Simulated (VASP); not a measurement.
Input of a VASP 6.6.1 run:

File INCAR:

```
ALGO = Normal ; EDIFF = 1E-6
ENCUT = 520 ; GGA = PS
GGA_COMPAT = False ; ISIF = 2
ISMEAR = 0 ; LASPH = True
LCHARG = False ; LREAL = False
LWAVE = False ; NBANDS = 52
NELECT = 74.0 ; NELM = 120
PREC = Accurate ; SIGMA = 0.05
```

The input KPOINTS:

```
k-points
0
Gamma
  2 2 2
```

POSCAR

```
CuSi16
1.0
    0.0000000000      5.4300000000      5.4300000000
    5.4300000000      0.0000000000      5.4300000000
    5.4300000000      5.4300000000      0.0000000000
Si Cu
16 1
Direct
    0.0010817680     -0.0055305709     -0.0055970534
    0.0981861878      0.1325213628      0.1324626151
   -0.0093874770     -0.0031559853      0.5108252302
    0.1292763352      0.1212238490      0.6204544199
   -0.0094056169      0.5108962247     -0.0032135359
    0.1292722836      0.6205155617      0.1211621547
    0.0079827808      0.4947282689      0.4946625230
    0.1233520258      0.6229625230      0.6229100368
    0.4687439227      0.0198448435      0.0197216390
    0.6275412523      0.1244631676      0.1244000000
    0.5021973297     -0.0053779926      0.5076895948
    0.6152587477      0.1190581952      0.6491255985
    0.5021927256      0.5077689687     -0.0054406077
    0.6152396869      0.6492400552      0.1189772560
    0.4954146409      0.5050713628      0.5049761510
    0.6365543278      0.6204449355      0.6203887661
    0.6968371087      0.2775330571      0.2774172192
```

Potentials or basis: VASP PAW PBE potentials, release 64 (Si, Cu).

The run is started by

```console
$ cat potpaw_PBE.64/Si/POTCAR potpaw_PBE.64/Cu/POTCAR > POTCAR
$ mpirun -np 1 vasp_std > vasp.out
```

Question: What does it give for the largest force?

Answer: 0.059 eV/Å.

Forces in eV/Å, atoms in the order of the input:
```
Si   0.003 -0.006 -0.006
Si   0.021  0.006  0.006
Si   0.001  0.002  0.005
Si   0.003  0.007  0.018
Si   0.001  0.004  0.002
Si   0.003  0.018  0.007
Si   0.007  0.004  0.004
Si  -0.004  0.010  0.010
Si  -0.014 -0.013 -0.012
Si   0.000 -0.024 -0.024
Si  -0.018  0.003  0.001
Si   0.008  0.008 -0.002
Si  -0.018  0.000  0.003
Si   0.008 -0.001  0.007
Si   0.013  0.015  0.015
Si  -0.010  0.009  0.009
Cu  -0.002 -0.042 -0.042
```

Caveat: the k points lie up to 0.50 Å⁻¹ apart; the cell carries a net charge on a neutralising background, which shifts energy and pressure; the PAW data sets were made with another functional, which shifts forces and pressure a little.

Cost: the PBEsol single point behind this (17 atoms in its input) took 5.7 min of wall time on one MPI rank of Intel Xeon 8481C. The host was shared with other jobs.
